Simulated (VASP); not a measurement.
# AlSn in VASP: notebook

Aim: see how the results for AlSn move with the level of theory and the settings. Levels: PBEsol, PBE. Tasks: single point.

All numbers are computed with VASP 6.6.1; they aren't measurements. Logs are shortened: lines on timing, memory, paths and dates and some standing lists are left out, and cuts for length are marked.

## (1) The cell of the first run

It takes space group P-6m2 (No. 187, hexagonal). The conventional cell has a = 4.170 Å, b = 4.170 Å, c = 3.285 Å, α = 90.00°, β = 90.00°, γ = 120.00°. Sn (site symmetry -6m2) has 6 Al at 2.91 Å and 2 Sn at 3.28 Å within 3.8 Å. Al (site symmetry -6m2) has 6 Sn at 2.91 Å and 2 Al at 3.28 Å within 3.8 Å.

## (2) Single point, PBEsol (volume scaled by 0.98)

The input, INCAR:

```
ALGO     = Fast           # electronic algorithm
EDIFF    = 1E-6           # SCF threshold, eV
ENCUT    = 520            # plane-wave cutoff, eV
GGA      = PS             # functional
ISIF     = 2              # what is computed and relaxed
ISMEAR   = -1             # smearing method
LASPH    = T              # aspherical terms in the spheres
LCHARG   = F              # write CHGCAR
LREAL    = F              # projectors in reciprocal space
LWAVE    = F              # write WAVECAR
NBANDS   = 16             # bands
NELM     = 100            # most SCF steps
PREC     = Accurate       # precision mode
SIGMA    = 0.05           # smearing width, eV
```

The input, KPOINTS:

```
k-points
0
Gamma
  7 7 8
```

The input, POSCAR:

```
AlSn
1.0
    4.1699295613      0.0000000000      0.0000000000
   -2.0849647806      3.6112649320      0.0000000000
    0.0000000000      0.0000000000      3.2846527272
Sn Al
1 1
Direct
    0.3333333333      0.6666666667      0.5000000000
    0.0000000000      0.0000000000      0.0000000000
```

Potentials or basis: VASP PAW PBE potentials, release 64 (Sn_d, Al).

Command:

```
$ cat potpaw_PBE.64/Sn_d/POTCAR potpaw_PBE.64/Al/POTCAR > POTCAR
$ mpirun -np 1 vasp_std > vasp.out
```

OUTCAR:

```text
EDIFF = 1E-6
   ENCUT = 520
   GGA = PS
   ISIF = 2
   ISMEAR = -1
   LASPH = T
   LREAL = F
   NELM = 100
   PREC = Accurate

 ion  position               nearest neighbor table
   1  0.333  0.667  0.500-   2 2.91   2 2.91   2 2.91   2 2.91   2 2.91   2 2.91
   2  0.000  0.000  0.000-   1 2.91   1 2.91   1 2.91   1 2.91   1 2.91   1 2.91

  LATTYP: Found a hexagonal cell.
 ALAT       =     4.1699295613
 C/A-ratio  =     0.7876998110

  Lattice vectors:

 A1 = (   4.1699295613,   0.0000000000,   0.0000000000)
 A2 = (  -2.0849647806,   3.6112649320,   0.0000000000)
 A3 = (   0.0000000000,   0.0000000000,   3.2846527272)

Analysis of symmetry for initial positions (statically):
=====================================================================
 Subroutine PRICEL returns:
 Original cell was already a primitive cell.

 Routine SETGRP: Setting up the symmetry group for a
 hexagonal supercell.

 Subroutine GETGRP returns: Found 12 space group operations
 (whereof 12 operations were pure point group operations)
 out of a pool of 24 trial point group operations.

The static configuration has the point symmetry D_3h.

Analysis of symmetry for dynamics (positions and initial velocities):
=====================================================================
 Subroutine PRICEL returns:
 Original cell was already a primitive cell.

 Routine SETGRP: Setting up the symmetry group for a
 hexagonal supercell.

 Subroutine GETGRP returns: Found 12 space group operations
 (whereof 12 operations were pure point group operations)
 out of a pool of 24 trial point group operations.

The dynamic configuration has the point symmetry D_3h.

 Subroutine INISYM returns: Found 12 space group operations
 (whereof 12 operations are pure point group operations),
 and found     1 'primitive' translations

----------------------------------------------------------------------------------------

                                     Primitive cell

  volume of cell :      49.4627

  direct lattice vectors                    reciprocal lattice vectors
     4.169929561  0.000000000  0.000000000     0.239812204  0.138455641  0.000000000
    -2.084964781  3.611264932  0.000000000     0.000000000  0.276911281  0.000000000
     0.000000000  0.000000000  3.284652727     0.000000000  0.000000000  0.304446187

  length of vectors
     4.169929561  4.169929561  3.284652727     0.276911281  0.276911281  0.304446187

  position of ions in fractional coordinates (direct lattice)
     0.333333333  0.666666667  0.500000000
     0.000000000  0.000000000  0.000000000

  ion indices of the primitive-cell ions
   primitive index   ion index
                 1           1
                 2           2

----------------------------------------------------------------------------------------

 KPOINTS: k-points

Automatic generation of k-mesh.
 Grid dimensions read from file:
 generate k-points for:    7    7    8

 Generating k-lattice:

  Cartesian coordinates                     Fractional coordinates (reciprocal lattice)
     0.034258886  0.019779377  0.000000000     0.142857143  0.000000000  0.000000000
     0.000000000  0.039558754  0.000000000     0.000000000  0.142857143  0.000000000
     0.000000000  0.000000000  0.038055773     0.000000000  0.000000000  0.125000000

  Length of vectors
     0.039558754  0.039558754  0.038055773

  Shift w.r.t. Gamma in fractional coordinates (k-lattice)
     0.000000000  0.000000000  0.000000000

 Subroutine IBZKPT returns following result:
 ===========================================

 Found     40 irreducible k-points:

 Following reciprocal coordinates:
            Coordinates               Weight
  0.000000  0.000000  0.000000      1.000000
  0.142857  0.000000  0.000000      6.000000
  0.285714  0.000000  0.000000      6.000000
  0.428571  0.000000  0.000000      6.000000
  0.142857  0.142857  0.000000      6.000000
  0.285714  0.142857  0.000000     12.000000
[... 16 lines left out ...]
  0.428571  0.142857  0.250000     12.000000
  0.285714  0.285714  0.250000     12.000000
 [... further k-points ...]
   k-points           NKPTS =     40   k-points in BZ     NKDIM =     40   number of bands    NBANDS=     16
   number of dos      NEDOS =    301   number of ions     NIONS =      2
   total plane-waves  NPLWV =  24576
   dimension x,y,z NGX =    32 NGY =   32 NGZ =   24
   dimension x,y,z NGXF=    64 NGYF=   64 NGZF=   48
   ions per type =               1   1
   NGX,Y,Z   is equivalent  to a cutoff of  12.76, 12.76, 12.15 a.u.
   NGXF,Y,Z  is equivalent  to a cutoff of  25.52, 25.52, 24.29 a.u.
 SYSTEM =  unknown system
   PREC   = accura    normal or accurate (medium, high low for compatibility)
   ISTART =      0    job   : 0-new  1-cont  2-samecut
   ICHARG =      2    charge: 1-file 2-atom 10-const
   ISPIN  =      1    spin polarized calculation?
   LNONCOLLINEAR =      F non collinear calculations
   LSORBIT =      F    spin-orbit coupling
   LASPH  =      T    aspherical Exc in radial PAW
   ENCUT  =  520.0 eV  38.22 Ry    6.18 a.u.   7.75  7.75  6.11*2*pi/ulx,y,z
   NELM   =    100;   NELMIN=  2; NELMDL= -5     # of ELM steps
   EDIFF  = 0.1E-05   stopping-criterion for ELM
   LREAL  =      F    real-space projection
   EDIFFG = 0.1E-04   stopping-criterion for IOM
   NSW    =      0    number of steps for IOM
   IBRION =     -1    ionic relax: 0-MD 1-quasi-New 2-CG
   NFREE  =      0    steps in history (QN), initial steepest desc. (CG)
   ISIF   =      2    stress and relaxation
   ISYM   =      2    0-nonsym 1-usesym 2-fastsym
   POTIM  = 0.5000    time-step for ionic-motion
   TEBEG  =    0.0;   TEEND  =   0.0 temperature during run
   PSTRESS=    0.0 pullay stress
   NELECT =      17.0000    total number of electrons
   NUPDOWN=      -1.0000    fix difference up-down
   EMIN   =  10.00;   EMAX   =-10.00  energy-range for DOS
   EFERMI =   0.00;   METHOD = LEGACY
   ISMEAR =    -1;   SIGMA  =   0.05  broadening in eV -4-tet -1-fermi 0-gaus
   EFERMI_NEDOS =   21; number of points for ismear=-14 and -15
   IALGO  =     68    algorithm
   IMIX   =      4    mixing-type and parameters
     AMIX     =   0.40;   BMIX     =  1.00
     AMIX_MAG =   1.60;   BMIX_MAG =  1.00
  volume/ion in A,a.u.               =      24.73       166.90
  Fermi-wavevector in a.u.,A,eV,Ry     =   1.146741  2.167026 17.891860  1.315015
  Thomas-Fermi vector in A             =   2.283424
   LORBIT       =      0    0 simple, 1 ext, 2 COOP (PROOUT), +10 PAW based schemes
   GGA     = PS    functional components
   LHFCALC =     F    Hartree Fock is set to
   AEXX    =    0.0000 exact exchange contribution
   IVDW    =     0    specifies the selected vdW correction
   LEPSILON=     F    determine dielectric tensor
   LRPA    =     F    only Hartree local field effects (RPA)
 non-spin polarized calculation
 RMM-DIIS sequential band-by-band and
  energy-cutoff  :      520.00
  volume of cell :       49.46
 maximum number of plane-waves:      1356
 NGX is ok and might be reduce to    32
   NGX = 15   NGY = 15   NGZ = 13

 number of electron      16.9999995 magnetization

 Free energy of the ion-electron system (eV)
  ---------------------------------------------------
  ext. energy  EPLUGINS =         0.00000000
  ---------------------------------------------------
  free energy    TOTEN  =        -7.97407080 eV

  energy without entropy =       -7.96976504  energy(sigma->0) =       -7.97191792

 E-fermi :   6.5313     XC(G=0):  -9.7673

 val. band max:        6.4558398289   @ k =   0.2857   0.2857   0.2500
 cond. band min:       6.5329744345   @ k =   0.0000   0.0000   0.1250
 fundamental gap:      0.0771346056
 Fermi energy:         6.5313142388

 k-point     1 :       0.0000    0.0000    0.0000
  band No.  band energies     occupation
      1     -14.7511      2.00000
      2     -14.6385      2.00000
      3     -14.6385      2.00000
      4     -14.6157      2.00000
      5     -14.6157      2.00000
      6      -4.0715      2.00000
[... 8 lines left out ...]
     15      18.3189      0.00000
     16      19.4438      0.00000

 k-point     2 :       0.1429    0.0000    0.0000
  band No.  band energies     occupation
      1     -14.7494      2.00000
      2     -14.6390      2.00000
      3     -14.6343      2.00000
      4     -14.6170      2.00000
      5     -14.6160      2.00000
      6      -3.8567      2.00000
[... 8 lines left out ...]
     15      16.7989      0.00000
     16      19.0710      0.00000

 k-point     3 :       0.2857    0.0000    0.0000
  band No.  band energies     occupation
      1     -14.7456      2.00000
      2     -14.6401      2.00000
      3     -14.6251      2.00000
      4     -14.6199      2.00000
      5     -14.6168      2.00000
      6      -3.2376      2.00000
[... 8 lines left out ...]
     15      16.2661      0.00000
     16      18.0349      0.00000

 k-point     4 :       0.4286    0.0000    0.0000
  band No.  band energies     occupation
      1     -14.7428      2.00000
      2     -14.6408      2.00000
      3     -14.6223      2.00000
      4     -14.6177      2.00000
      5     -14.6175      2.00000
      6      -2.4034      2.00000
[... 8 lines left out ...]
     15      16.0015      0.00000
     16      17.7174      0.00000
[... 324 lines left out ...]
 k-point    22 :       0.2857    0.1429    0.2500
  band No.  band energies     occupation
      1     -14.6599      2.00000
      2     -14.6541      2.00000
      3     -14.6479      2.00000
      4     -14.6320      2.00000
      5     -14.6175      2.00000
      6      -1.7924      2.00000
[... 8 lines left out ...]
     15      17.0689      0.00000
     16      18.5031      0.00000

 k-point    23 :       0.4286    0.1429    0.2500
  band No.  band energies     occupation
      1     -14.6615      2.00000
      2     -14.6549      2.00000
      3     -14.6472      2.00000
      4     -14.6301      2.00000
      5     -14.6152      2.00000
      6      -1.2042      2.00000
[... 8 lines left out ...]
     15      17.0869      0.00000
     16      19.3724      0.00000

 k-point    24 :       0.2857    0.2857    0.2500
  band No.  band energies     occupation
      1     -14.6602      2.00000
      2     -14.6567      2.00000
      3     -14.6442      2.00000
      4     -14.6283      2.00000
      5     -14.6188      2.00000
      6      -1.0934      2.00000
[... 8 lines left out ...]
     15      18.8388      0.00000
     16      18.8960      0.00000

 [... further k-points ...]

------------------------ aborting loop because EDIFF is reached ----------------------------------------

  FORCE on cell =-STRESS in cart. coord.  units (eV):
  Direction    XX          YY          ZZ          XY          YZ          ZX
  --------------------------------------------------------------------------------------
  -------------------------------------------------------------------------------------
  Total       -0.2988865     -0.2988865     -0.1492937     -0.0000000     -0.0000000     -0.0000000
  in kB       -9.6814259     -9.6814259     -4.8358683     -0.0000000     -0.0000000     -0.0000000
  external PRESSURE =      -8.0662400 kB  Pullay stress =       0.0000000 kB

 VOLUME and BASIS-vectors are now :
 -----------------------------------------------------------------------------
  energy-cutoff  :      520.00
  volume of cell :       49.46
      direct lattice vectors                 reciprocal lattice vectors
     4.169929561  0.000000000  0.000000000     0.239812204  0.138455641  0.000000000
    -2.084964781  3.611264932  0.000000000     0.000000000  0.276911281  0.000000000
     0.000000000  0.000000000  3.284652727     0.000000000  0.000000000  0.304446187

 POSITION                                       TOTAL-FORCE (eV/Angst)
 -----------------------------------------------------------------------------------
     -0.00000      2.40751      1.64233        -0.000000      0.000000      0.000000
      0.00000      0.00000      0.00000         0.000000      0.000000      0.000000
 -----------------------------------------------------------------------------------
    total drift:                                0.000001     -0.000000     -0.000000

  FREE ENERGIE OF THE ION-ELECTRON SYSTEM (eV)
  ---------------------------------------------------
  free  energy   TOTEN  =        -7.9740707968 eV

  energy  without entropy=       -7.9697650362  energy(sigma->0) =       -7.97191792
```

It took 36 s on 1 thread of Intel Xeon 8259CL, shared host; peak memory 0.18 GiB.

Results:

| Property | Result |
| --- | --- |
| Free energy | -7.9741 eV |
| Pressure | -0.8 GPa |

Levels at points of the mesh, in eV from the Fermi level:
```
           k point  band 5  band 6  band 7  band 8  band 9  band 10  band 11  band 12
(0.00, 0.00, 0.00)  -21.15  -10.60   -0.23   -0.23    0.80     2.63     3.13     3.13
(0.00, 0.00, 0.50)  -21.09   -7.52   -6.31    2.75    2.75     3.65     3.65     3.87
```

Caveat: the PAW data sets were made with another functional, which shifts forces and pressure a little; spin-orbit coupling is left out, which moves the levels of the heavy elements.

(Continued in part 2 of 2.)
